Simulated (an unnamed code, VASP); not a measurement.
**Cs in VASP and in the unnamed code**

The input INCAR:

```
SYSTEM = Cs
ALGO = Fast
EDIFF = 1E-6
ENCUT = 520
GGA = PE
ISIF = 2
ISMEAR = 0
LASPH = .True.
LCHARG = .False.
LREAL = .False.
LWAVE = .False.
NBANDS = 10
NELM = 60
PREC = Accurate
SIGMA = 0.15
```

File KPOINTS:

```
k-points
0
Gamma
  12 12 12
  0 0 0
```

File POSCAR:

```
Cs
1.0
   -3.0225000000      3.4758750000      3.0225000000
    3.0225000000     -3.4758750000      3.0225000000
    3.0225000000      3.4758750000     -3.0225000000
Cs
1
Direct
    0.0000000000      0.0000000000      0.0000000000
```

Input for the unnamed code:

```yaml
crystal:
  lattice:
    - [-3.0225, 3.475875, 3.0225]
    - [3.0225, -3.475875, 3.0225]
    - [3.0225, 3.475875, -3.0225]
  atoms:
    - { symbol: Cs, position: [0.0, 0.0, 0.0] }
basis:
  ecutwfc: 420
kpoints:
  mp_grid: { grid: [12, 12, 12] }
hamiltonian:
  xc: pbe
scf:
  occupations: { method: gaussian, width: 0.15 }
output:
  forces: true
  stress: true
  eigenvalues: true
```

Change from the starting cell: strain +0.1500 x Voigt [0, 1, 0, 0, 0, 0], atoms carried along.

Alike in both runs: task single point; functional PBE; k mesh 12 × 12 × 12; occupations gaussian, width 0.15 eV; no spin polarisation.

|  | VASP | unnamed code |
| --- | --- | --- |
| version | VASP 6.6.1 | unnamed code |
| potentials or method | VASP PAW PBE potentials, release 64 (Cs_sv) | scalar-relativistic, plane waves, PAW |
| plane-wave cutoff (eV) | 520 | 420 |
| valence electrons in the cell | 9 | 9 |

```csv
,VASP,unnamed code,unnamed code less VASP
gap on the k mesh at the Fermi level (eV),none,none,-
pressure (GPa),-0.1,-0.1,+0.01
```

A gap of «none» marks a metal or a gap that the smearing closes. With one functional, cell and mesh, what is left measures potentials, basis and numerics.

Neither program's run includes spin-orbit coupling.
